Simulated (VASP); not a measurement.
HfS2, 3 atoms in the cell. The cell holds a slab with vacuum, 3 atoms: a = 3.641 Å, b = 3.641 Å, c = 24.040 Å, α = 90.00°, β = 90.00°, γ = 120.00°. 

* Program: VASP 6.6.1
* Task: single point
* Functional: PBE
* Dispersion: D3(BJ)
* Potentials or basis: VASP PAW PBE potentials, release 64 (S, Hf_pv)
* Cutoff: 400 eV
* k mesh: 12 × 12 × 1
* Occupations: gaussian, width 0.04 eV
* Spin: no spin polarisation
* Dipole correction: yes
* Further INCAR settings: ALGO = Normal; EDIFF = 1e-06; NBANDS = 18; NELMDL = -8

Potentials or basis: VASP PAW PBE potentials, release 64 (S, Hf_pv).

Run with:

```console
$ cat potpaw_PBE.64/S/POTCAR potpaw_PBE.64/Hf_pv/POTCAR > POTCAR
$ mpirun -np 1 vasp_std > vasp.out
```

Hardware: 1 thread of Intel Xeon 8481C (shared host).

Task: How long does it take, and how much memory?

Result: Run time: 120 s on 1 thread of Intel Xeon 8481C, on a shared host, peak memory 0.3 GiB. Counts: scf iterations 25, k points 19.
